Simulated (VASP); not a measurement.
# Al2InSb3 (P3m1) in VASP: notebook, part 3 of 3

VASP 6.6.1. Earlier steps stand in the parts before.

## Step 4: Single point, PBE (33.10 Å³/atom)

This run uses another cell than the first one, of 33.10 Å³/atom.

The input, INCAR:

```
PREC     = Accurate       # precision mode
ENCUT    = 520            # plane-wave cutoff, eV
EDIFF    = 1E-6           # SCF threshold, eV
ISMEAR   = 0              # smearing method
SIGMA    = 0.02           # smearing width, eV
LREAL    = False          # projectors in reciprocal space
LASPH    = True           # aspherical terms in the spheres
NELM     = 60             # most SCF steps
ALGO     = Normal         # electronic algorithm
ISIF     = 2              # what is computed and relaxed
LWAVE    = False          # write WAVECAR
LCHARG   = False          # write CHGCAR
GGA      = PE             # functional
NBANDS   = 26             # bands
```

The input, KPOINTS:

```
regular mesh
0
Gamma
  12 12 4
```

The input, POSCAR:

```
Al2InSb3
1.0
    4.5384471565      0.0000000000      0.0000000000
   -2.2692235783      3.9304105313      0.0000000000
    0.0000000000      0.0000000000     11.1332826010
Al In Sb
2 1 3
Direct
    0.3333333333      0.6666666667      0.4112925091
    0.6666666667      0.3333333333      0.0884118102
    0.0000000000      0.0000000000      0.7511985835
    0.0000000000      0.0000000000      0.0109870515
    0.3333333333      0.6666666667      0.6547113556
    0.6666666667      0.3333333333      0.3333986902
```

Potentials or basis: VASP PAW PBE potentials, release 64 (Al, In_d, Sb).

The run is started by

```
> cat potpaw_PBE.64/Al/POTCAR potpaw_PBE.64/In_d/POTCAR potpaw_PBE.64/Sb/POTCAR > POTCAR
> mpirun -np 1 vasp_std > vasp.out
```

OUTCAR:

```text
PREC = Accurate
   ENCUT = 520
   EDIFF = 1E-6
   ISMEAR = 0
   LREAL = False
   LASPH = True
   NELM = 60
   ISIF = 2
   GGA = PE

 ion  position               nearest neighbor table
   1  0.333  0.667  0.411-   5 2.71   6 2.76   6 2.76   6 2.76
   2  0.667  0.333  0.088-   6 2.73   4 2.76   4 2.76   4 2.76
   3  0.000  0.000  0.751-   5 2.83   5 2.83   5 2.83   4 2.89
   4  0.000  0.000  0.011-   2 2.76   2 2.76   2 2.76   3 2.89
   5  0.333  0.667  0.655-   1 2.71   3 2.83   3 2.83   3 2.83
   6  0.667  0.333  0.333-   2 2.73   1 2.76   1 2.76   1 2.76

  LATTYP: Found a hexagonal cell.
 ALAT       =     4.5384471565
 C/A-ratio  =     2.4531039400

  Lattice vectors:

 A1 = (   4.5384471565,   0.0000000000,   0.0000000000)
 A2 = (  -2.2692235783,   3.9304105313,   0.0000000000)
 A3 = (   0.0000000000,   0.0000000000,  11.1332826010)

Analysis of symmetry for initial positions (statically):
=====================================================================
 Subroutine PRICEL returns:
 Original cell was already a primitive cell.

 Routine SETGRP: Setting up the symmetry group for a
 hexagonal supercell.

 Subroutine GETGRP returns: Found  6 space group operations
 (whereof  6 operations were pure point group operations)
 out of a pool of 24 trial point group operations.

The static configuration has the point symmetry C_3v.

Analysis of symmetry for dynamics (positions and initial velocities):
=====================================================================
 Subroutine PRICEL returns:
 Original cell was already a primitive cell.

 Routine SETGRP: Setting up the symmetry group for a
 hexagonal supercell.

 Subroutine GETGRP returns: Found  6 space group operations
 (whereof  6 operations were pure point group operations)
 out of a pool of 24 trial point group operations.

The dynamic configuration has the point symmetry C_3v.

[... 128 lines left out ...]
  Fermi-wavevector in a.u.,A,eV,Ry     =   0.909030  1.717818 11.242983  0.826336
  Thomas-Fermi vector in A             =   2.033027
   LORBIT       =      0    0 simple, 1 ext, 2 COOP (PROOUT), +10 PAW based schemes
   GGA     = PE    functional components
   LHFCALC =     F    Hartree Fock is set to
   AEXX    =    0.0000 exact exchange contribution
   IVDW    =     0    specifies the selected vdW correction
   LEPSILON=     F    determine dielectric tensor
   LRPA    =     F    only Hartree local field effects (RPA)
 non-spin polarized calculation
 Gauss-broadening in eV      SIGMA  =   0.02
  energy-cutoff  :      520.00
  volume of cell :      198.60
 maximum number of plane-waves:      5411
 NGX is ok and might be reduce to    36

 number of electron      33.9999997 magnetization

 Free energy of the ion-electron system (eV)
  ---------------------------------------------------
  ext. energy  EPLUGINS =         0.00000000
  ---------------------------------------------------
  free energy    TOTEN  =       -23.26916526 eV

  energy without entropy =      -23.26916526  energy(sigma->0) =      -23.26916526

 E-fermi :   4.4529     XC(G=0):  -8.3548

 val. band max:        4.3055735143   @ k =   0.0000   0.0000   0.0000
 cond. band min:       4.5709290153   @ k =   0.0000   0.0000   0.0000
 fundamental gap:      0.2653555011
 Fermi energy:         4.4528618862

 k-point     1 :       0.0000    0.0000    0.0000
  band No.  band energies     occupation
      1     -10.0921      2.00000
      2     -10.0790      2.00000
      3     -10.0790      2.00000
      4     -10.0111      2.00000
      5     -10.0111      2.00000
      6      -6.1138      2.00000
[... 685 lines left out ...]
     25       8.2069      0.00000
     26       8.3623      0.00000

 [... further k-points ...]

------------------------ aborting loop because EDIFF is reached ----------------------------------------

  FORCE on cell =-STRESS in cart. coord.  units (eV):
  Direction    XX          YY          ZZ          XY          YZ          ZX
  --------------------------------------------------------------------------------------
  -------------------------------------------------------------------------------------
  Total       -1.4174137     -1.4174137     -1.4116025      0.0000000     -0.0000000      0.0000000
  in kB      -11.4350691    -11.4350691    -11.3881868      0.0000000     -0.0000000      0.0000000
  external PRESSURE =     -11.4194416 kB  Pullay stress =       0.0000000 kB

 VOLUME and BASIS-vectors are now :
 -----------------------------------------------------------------------------
  energy-cutoff  :      520.00
  volume of cell :      198.60
      direct lattice vectors                 reciprocal lattice vectors
     4.538447157  0.000000000  0.000000000     0.220339681  0.127213174  0.000000000
    -2.269223578  3.930410531  0.000000000     0.000000000  0.254426349  0.000000000
     0.000000000  0.000000000 11.133282601     0.000000000  0.000000000  0.089820769

 POSITION                                       TOTAL-FORCE (eV/Angst)
 -----------------------------------------------------------------------------------
     -0.00000      2.62027      4.57904         0.000000      0.000000     -0.001829
      2.26922      1.31014      0.98431        -0.000000      0.000000     -0.002107
      0.00000      0.00000      8.36331        -0.000000     -0.000000     -0.001903
      0.00000      0.00000      0.12232         0.000000      0.000000     -0.011994
     -0.00000      2.62027      7.28909        -0.000000      0.000000      0.016828
      2.26922      1.31014      3.71182        -0.000000      0.000000      0.001004
 -----------------------------------------------------------------------------------
    total drift:                               -0.000000      0.000000     -0.000594

  FREE ENERGIE OF THE ION-ELECTRON SYSTEM (eV)
  ---------------------------------------------------
  free  energy   TOTEN  =       -23.2691652603 eV

  energy  without entropy=      -23.2691652603  energy(sigma->0) =      -23.26916526
```

stdout:

```text
POSCAR found type information on POSCAR AlInSb
 POSCAR found :  3 types and       6 ions
 scaLAPACK will be used
 LDA part: xc-table for (Slater+PW92), standard interpolation
 POSCAR, INCAR and KPOINTS ok, starting setup
 FFT: planning ... GRIDC
 FFT: planning ... GRID_SOFT
 FFT: planning ... GRID
 WAVECAR not read
 entering main loop
```

Run time: 12 min. Hardware: 1 thread of Intel Xeon 8259CL, shared host; peak memory 0.56 GiB.

Results:

| Property | Result |
| --- | --- |
| Free energy | -23.2692 eV |
| Pressure | -1.1 GPa |
| Largest force | 0.017 eV/Å |
| Band gap on the k mesh | 0.27 eV |

Forces on the atoms (eV/Å):
```
Al   0.000  0.000 -0.002
Al   0.000  0.000 -0.002
In   0.000  0.000 -0.002
Sb   0.000  0.000 -0.012
Sb   0.000  0.000  0.017
Sb   0.000  0.000  0.001
```

Caveat: semilocal functionals underestimate gaps, and a narrow one can read as zero; spin-orbit coupling is left out, which moves the levels of the heavy elements. A k mesh can miss the band edges.

## Step 5: The runs side by side

```csv
cell,gap on the mesh (eV),pressure (GPa),largest force (eV/Å)
"a = 4.448, b = 4.448, c = 10.916 Å, angles 90.0, 90.0, 120.0°, 6 atoms, atomic positions A",0.64,1.6,0.02
"a = 4.493, b = 4.493, c = 11.027 Å, angles 90.0, 90.0, 120.0°, 6 atoms, atomic positions B",0.45,0.1,0.02
"a = 4.538, b = 4.538, c = 11.133 Å, angles 90.0, 90.0, 120.0°, 6 atoms, atomic positions C",0.27,-1.1,0.02
```

Alike in all rows: task single point; level PBE; potentials or basis VASP PAW PBE potentials, release 64 (Al, In_d, Sb); no spin polarisation; k mesh 12 × 12 × 4; cutoff (eV) 520; smearing gaussian 0.02 eV.

Caveats: semilocal functionals underestimate gaps, and a narrow one can read as zero; spin-orbit coupling is left out, which moves the levels of the heavy elements.

Total energies depend on the potentials used, so only differences within one code and one set of settings carry meaning.
